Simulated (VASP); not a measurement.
An input for VASP 6.6.1 (Si6C):

The input INCAR:

```
PREC = Accurate
ENCUT = 600
EDIFF = 1E-6
ISMEAR = 0
SIGMA = 0.1
LREAL = F
LASPH = T
NELM = 200
ALGO = Normal
ISIF = 2
LWAVE = F
LCHARG = F
ISPIN = 2
MAGMOM = 0 0 0 0 0 0 0 0 0 0 0 0 1 1
LORBIT = 11
GGA = PE
NBANDS = 45
GGA_COMPAT = F
KPAR = 4
```

The input KPOINTS:

```
regular mesh
0
Gamma
  6 6 6
```

Contents of POSCAR:

```
Si6C
1.0
    1.8333214624      1.0584686398     21.1111153057
   -1.8333214624      1.0584686398     21.1111153057
    0.0000000000     -2.1169372796     21.1111153057
Si C
12 2
Direct
    0.7239373339      0.7239373339      0.7239373339
    0.1225693663      0.1225693663      0.1225693663
    0.1597094694      0.1597094694      0.1597094694
    0.4049121028      0.4049121028      0.4049121028
    0.4419660510      0.4419660510      0.4419660510
    0.8774306337      0.8774306337      0.8774306337
    0.8402905306      0.8402905306      0.8402905306
    0.2760626661      0.2760626661      0.2760626661
    0.5950878972      0.5950878972      0.5950878972
    0.5580339490      0.5580339490      0.5580339490
    0.0185495311      0.0185495311      0.0185495311
    0.9814504689      0.9814504689      0.9814504689
    0.6936510251      0.6936510251      0.6936510251
    0.3063489749      0.3063489749      0.3063489749
```

Potentials or basis: VASP PAW PBE potentials, release 64 (Si, C).

Command:

```sh
$ cat potpaw_PBE.64/Si/POTCAR potpaw_PBE.64/C/POTCAR > POTCAR
$ mpirun -np 4 vasp_std > vasp.out
```

Q: What does the program do with it?

A: The run stopped without a result. It printed:

OUTCAR:

```text
PREC = Accurate
   ENCUT = 600
   EDIFF = 1E-6
   ISMEAR = 0
   LREAL = F
   LASPH = T
   NELM = 200
   ISIF = 2
   ISPIN = 2
   LORBIT = 11
[... 189 lines left out ...]
   LASPH  =      T    aspherical Exc in radial PAW
   ENCUT  =  600.0 eV  44.10 Ry    6.64 a.u.  42.38 42.38 42.38*2*pi/ulx,y,z
   NELM   =    200;   NELMIN=  2; NELMDL= -5     # of ELM steps
   EDIFF  = 0.1E-05   stopping-criterion for ELM
   LREAL  =      F    real-space projection
   EDIFFG = 0.1E-04   stopping-criterion for IOM
   NSW    =      0    number of steps for IOM
   IBRION =     -1    ionic relax: 0-MD 1-quasi-New 2-CG
   NFREE  =      0    steps in history (QN), initial steepest desc. (CG)
   ISIF   =      2    stress and relaxation
[... 18 lines left out ...]
   GGA     = PE    functional components
   LHFCALC =     F    Hartree Fock is set to
   AEXX    =    0.0000 exact exchange contribution
   IVDW    =     0    specifies the selected vdW correction
   LEPSILON=     F    determine dielectric tensor
   LRPA    =     F    only Hartree local field effects (RPA)
 spin polarized calculation
 Gauss-broadening in eV      SIGMA  =   0.10
  energy-cutoff  :      600.00
  volume of cell :      245.80
 maximum number of plane-waves:      8281
 NGX is ok and might be reduce to   180
```

On the terminal:

```text
[... 26 lines left out ...]
```

Timing: the PBE single point behind this (14 atoms in its input) lasted 1.7 min of wall time on 4 MPI ranks of virtual AMD Turin. The host was shared with other jobs.
